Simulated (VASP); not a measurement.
# MnO (Fm-3m) in VASP: single point with r2SCAN

Aim: the single point of MnO with r2SCAN.

Program: VASP 6.6.1. These are calculated values, not measurements. Logs are shortened: lines on timing, memory, paths and dates and some standing lists are left out, and cuts for length are marked.

## 1. The cell of the first run

Symmetry: Fm-3m, No. 225, cubic system. The conventional cell has a = 4.538 Å, b = 4.538 Å, c = 4.538 Å, α = 90.00°, β = 90.00°, γ = 90.00°. Within 3.0 Å of Mn (site symmetry m-3m) lie 6 O at 2.27 Å. O (site symmetry m-3m) has 6 Mn at 2.27 Å within 3.0 Å.

## 2. Single point, r2SCAN, collinear spin, ferromagnetic start

POSCAR reads:

```
MnO
1.0
    0.0000000000      2.2688542787      2.2688542787
    2.2688542787      0.0000000000      2.2688542787
    2.2688542787      2.2688542787      0.0000000000
Mn O
1 1
Direct
    0.0000000000      0.0000000000      0.0000000000
    0.5000000000      0.5000000000      0.5000000000
```

INCAR.step1 reads:

```
SYSTEM = MnO
  PREC = Accurate
  ENCUT = 660
  ISMEAR = 0
  SIGMA = 0.1
  LREAL = .False.
  LASPH = .True.
  NELM = 200
  ISPIN = 2
  MAGMOM = 4.69 0.28
  LMAXMIX = 4
  NBANDS = 20
  GGA = PE
  ALGO = Normal
  EDIFF = 1E-5
  LWAVE = .True.
  LCHARG = .False.
  GGA_COMPAT = .False.
```

INCAR.step2 reads:

```
SYSTEM = MnO
  PREC = Accurate
  ENCUT = 660
  EDIFF = 1E-6
  ISMEAR = 0
  SIGMA = 0.1
  LREAL = .False.
  LASPH = .True.
  NELM = 200
  ALGO = Normal
  ISIF = 2
  LWAVE = .False.
  LCHARG = .False.
  ISPIN = 2
  MAGMOM = 4.69 0.28
  LORBIT = 11
  LMAXMIX = 4
  METAGGA = R2SCAN
  LMIXTAU = .True.
  NBANDS = 20
  ISTART = 1
  GGA_COMPAT = .False.
```

KPOINTS reads:

```
Automatic mesh
0
Gamma
  16 16 16
  0 0 0
```

Potentials or basis: VASP PAW PBE potentials, release 64 (Mn_pv, O).

Run with:

```console
$ cat potpaw_PBE.64/Mn_pv/POTCAR potpaw_PBE.64/O/POTCAR > POTCAR
$ cp INCAR.step1 INCAR
$ mpirun -np 1 vasp_std > vasp.out
$ cp INCAR.step2 INCAR
$ mpirun -np 1 vasp_std > vasp.out
```

OUTCAR:

```text
SYSTEM = MnO
   PREC = Accurate
   ENCUT = 660
   EDIFF = 1E-6
   ISMEAR = 0
   LREAL = .False.
   LASPH = .True.
   NELM = 200
   ISIF = 2
   ISPIN = 2
   LORBIT = 11
   METAGGA = R2SCAN
   ISTART = 1

 ion  position               nearest neighbor table
   1  0.000  0.000  0.000-   2 2.27   2 2.27   2 2.27   2 2.27   2 2.27   2 2.27
   2  0.500  0.500  0.500-   1 2.27   1 2.27   1 2.27   1 2.27   1 2.27   1 2.27

  LATTYP: Found a face centered cubic cell.
 ALAT       =     4.5377085574

  Lattice vectors:

 A1 = (   0.0000000000,   2.2688542787,   2.2688542787)
 A2 = (   2.2688542787,   0.0000000000,   2.2688542787)
 A3 = (   2.2688542787,   2.2688542787,   0.0000000000)

Analysis of symmetry for initial positions (statically):
=====================================================================
 Subroutine PRICEL returns:
 Original cell was already a primitive cell.

 Routine SETGRP: Setting up the symmetry group for a
 face centered cubic supercell.

 Subroutine GETGRP returns: Found 48 space group operations
 (whereof 48 operations were pure point group operations)
 out of a pool of 48 trial point group operations.

The static configuration has the point symmetry O_h .

Analysis of symmetry for dynamics (positions and initial velocities):
=====================================================================
 Subroutine PRICEL returns:
 Original cell was already a primitive cell.

 Routine SETGRP: Setting up the symmetry group for a
 face centered cubic supercell.

 Subroutine GETGRP returns: Found 48 space group operations
 (whereof 48 operations were pure point group operations)
 out of a pool of 48 trial point group operations.

The dynamic configuration has the point symmetry O_h .

Analysis of structural, dynamic, and magnetic symmetry:
=====================================================================
 Subroutine PRICEL returns:
 Original cell was already a primitive cell.

 Routine SETGRP: Setting up the symmetry group for a
 face centered cubic supercell.

 Subroutine GETGRP returns: Found 48 space group operations
 (whereof 48 operations were pure point group operations)
 out of a pool of 48 trial point group operations.

The overall configuration has the point symmetry O_h .

 Subroutine INISYM returns: Found 48 space group operations
 (whereof 48 operations are pure point group operations),
 and found     1 'primitive' translations

----------------------------------------------------------------------------------------
[... 109 lines left out ...]
   EFERMI_NEDOS =   21; number of points for ismear=-14 and -15
   IALGO  =     38    algorithm
   IMIX   =      4    mixing-type and parameters
     AMIX     =   0.40;   BMIX     =  1.00
     AMIX_MAG =   1.60;   BMIX_MAG =  1.00
  volume/ion in A,a.u.               =      11.68        78.82
  Fermi-wavevector in a.u.,A,eV,Ry     =   1.528186  2.887852 31.774381  2.335351
  Thomas-Fermi vector in A             =   2.635979
   LORBIT       =     11    0 simple, 1 ext, 2 COOP (PROOUT), +10 PAW based schemes
   METAGGA = R2SCAN    functional components
   LHFCALC =     F    Hartree Fock is set to
   AEXX    =    0.0000 exact exchange contribution
   IVDW    =     0    specifies the selected vdW correction
   LEPSILON=     F    determine dielectric tensor
   LRPA    =     F    only Hartree local field effects (RPA)
 spin polarized calculation
 Gauss-broadening in eV      SIGMA  =   0.10
  energy-cutoff  :      660.00
  volume of cell :       23.36
 maximum number of plane-waves:       934
   NGX = 13   NGY = 13   NGZ = 13

 number of electron      19.0000001 magnetization       4.9999982

 Free energy of the ion-electron system (eV)
  ---------------------------------------------------
  ext. energy  EPLUGINS =         0.00000000
  ---------------------------------------------------
  free energy    TOTEN  =       -24.45649362 eV

  energy without entropy =      -24.45631732  energy(sigma->0) =      -24.45640547

 E-fermi :   6.4982     XC(G=0): -12.1693

 val. band max:        6.3948513501   @ k =   0.5000   0.0000   0.0000
 cond. band min:       6.5417898671   @ k =   0.0625   0.0000   0.0000
 fundamental gap:      0.1469385170
 Fermi energy:         6.4981822268

 spin component 1

 k-point     1 :       0.0000    0.0000    0.0000
  band No.  band energies     occupation
      1     -46.0466      1.00000
      2     -46.0466      1.00000
      3     -46.0466      1.00000
      4     -14.1556      1.00000
      5       3.0315      1.00000
      6       3.0315      1.00000
[... 541 lines left out ...]
     19      26.3452      0.00000
     20      27.6027      0.00000

 [... further k-points ...]

 spin component 2

 k-point     1 :       0.0000    0.0000    0.0000
  band No.  band energies     occupation
      1     -39.6433      1.00000
      2     -39.6433      1.00000
      3     -39.6433      1.00000
      4     -13.6730      1.00000
      5       3.5463      1.00000
      6       3.5463      1.00000
[... 541 lines left out ...]
     19      28.9094      0.00000
     20      30.4310      0.00000

 [... further k-points ...]
[... 5 lines left out ...]
  --------------------------------------------------------------------------------------
  -------------------------------------------------------------------------------------
  Total       -1.2562178     -1.2562178     -1.2562178     -0.0000000      0.0000000     -0.0000000
  in kB      -86.1639731    -86.1639731    -86.1639731     -0.0000000      0.0000000     -0.0000000
  external PRESSURE =     -86.1639731 kB  Pullay stress =       0.0000000 kB

 VOLUME and BASIS-vectors are now :
 -----------------------------------------------------------------------------
  energy-cutoff  :      660.00
  volume of cell :       23.36
      direct lattice vectors                 reciprocal lattice vectors
     0.000000000  2.268854279  2.268854279    -0.220375546  0.220375546  0.220375546
     2.268854279  0.000000000  2.268854279     0.220375546 -0.220375546  0.220375546
     2.268854279  2.268854279  0.000000000     0.220375546  0.220375546 -0.220375546

 POSITION                                       TOTAL-FORCE (eV/Angst)
 -----------------------------------------------------------------------------------
      0.00000      0.00000      0.00000         0.000000      0.000000      0.000000
      2.26885      2.26885      2.26885         0.000000      0.000000      0.000000
 -----------------------------------------------------------------------------------
    total drift:                                0.000000      0.000000      0.000000

  FREE ENERGIE OF THE ION-ELECTRON SYSTEM (eV)
  ---------------------------------------------------
  free  energy   TOTEN  =       -24.4564936154 eV

  energy  without entropy=      -24.4563173195  energy(sigma->0) =      -24.45640547

 total charge

# of ion       s       p       d       tot
------------------------------------------
    1        0.195   6.152   4.934  11.280
    2        1.554   3.444   0.000   4.998
--------------------------------------------------
tot          1.749   9.596   4.934  16.278

 magnetization (x)

# of ion       s       p       d       tot
------------------------------------------
    1        0.030   0.021   4.508   4.559
    2        0.029   0.184   0.000   0.213
--------------------------------------------------
tot          0.059   0.205   4.508   4.773
```

OUTCAR.step1:

```text
SYSTEM = MnO
   PREC = Accurate
   ENCUT = 660
   ISMEAR = 0
   LREAL = .False.
   LASPH = .True.
[... 1346 lines left out ...]
      0.00000      0.00000      0.00000         0.000000      0.000000      0.000000
      2.26885      2.26885      2.26885        -0.000000     -0.000000     -0.000000
 -----------------------------------------------------------------------------------
    total drift:                                0.000000      0.000000      0.000000

  FREE ENERGIE OF THE ION-ELECTRON SYSTEM (eV)
  ---------------------------------------------------
  free  energy   TOTEN  =       -16.3813767939 eV

  energy  without entropy=      -16.3771427204  energy(sigma->0) =      -16.37925976
```

OSZICAR.step1:

```text
N       E                     dE             d eps       ncg     rms          rms(c)
DAV:   1     0.192333944990E+03    0.19233E+03   -0.11966E+04 11624   0.130E+03
DAV:   2    -0.836254819227E+01   -0.20070E+03   -0.18543E+03 12008   0.359E+02
DAV:   3    -0.187499750613E+02   -0.10387E+02   -0.10268E+02 12996   0.862E+01
DAV:   4    -0.188366006169E+02   -0.86626E-01   -0.86599E-01 13292   0.810E+00
DAV:   5    -0.188373610415E+02   -0.76042E-03   -0.76041E-03 13012   0.770E-01    0.131E+01
DAV:   6    -0.166291585849E+02    0.22082E+01   -0.98756E+00 15792   0.327E+01    0.121E+01
DAV:   7    -0.163952764249E+02    0.23388E+00   -0.12802E+00 13236   0.149E+01    0.716E+00
DAV:   8    -0.163912891344E+02    0.39873E-02   -0.13277E-01 12868   0.268E+00    0.437E+00
DAV:   9    -0.163788253173E+02    0.12464E-01   -0.36790E-02 12064   0.208E+00    0.119E+00
DAV:  10    -0.163812207383E+02   -0.23954E-02   -0.70598E-03 12196   0.982E-01    0.191E-01
DAV:  11    -0.163813230624E+02   -0.10232E-03   -0.83170E-04 13304   0.252E-01    0.918E-02
DAV:  12    -0.163813567826E+02   -0.33720E-04   -0.49544E-05 12772   0.853E-02    0.421E-02
DAV:  13    -0.163813689492E+02   -0.12167E-04   -0.12196E-05 12444   0.301E-02    0.343E-02
DAV:  14    -0.163813767939E+02   -0.78447E-05   -0.48140E-06  7608   0.210E-02
   1 F= -.16381377E+02 E0= -.16379260E+02  d E =-.423407E-02  mag=     4.8981
```

It took 8.8 min on 1 thread of Oxide Virtual Turin-like, shared host; peak memory 0.26 GiB.

Results:

* Free energy: -24.4565 eV
* Pressure: -8.6 GPa
* Band gap on the k mesh: zero (filled and empty bands overlap)
* Net moment: 5.00 μB per cell
* Site moments: Mn +4.56; O +0.21 μB
* Valence electrons inside the program's atomic spheres: Mn 11.28; O 5.00

Caveat: the cell stands under tension; the PAW data sets were made with another functional, which shifts forces and pressure a little; a cell with one magnetic atom can't hold antiferromagnetic order, which such compounds often take; semilocal functionals often make such compounds metallic where correlation or magnetic order opens a gap, which also shifts bond lengths. With open d or f shells a metallic result of r2SCAN can be an artefact of self-interaction; +U or a hybrid may open a gap.

The gap in the log of VASP goes by the Fermi energy; the results here count the filled bands.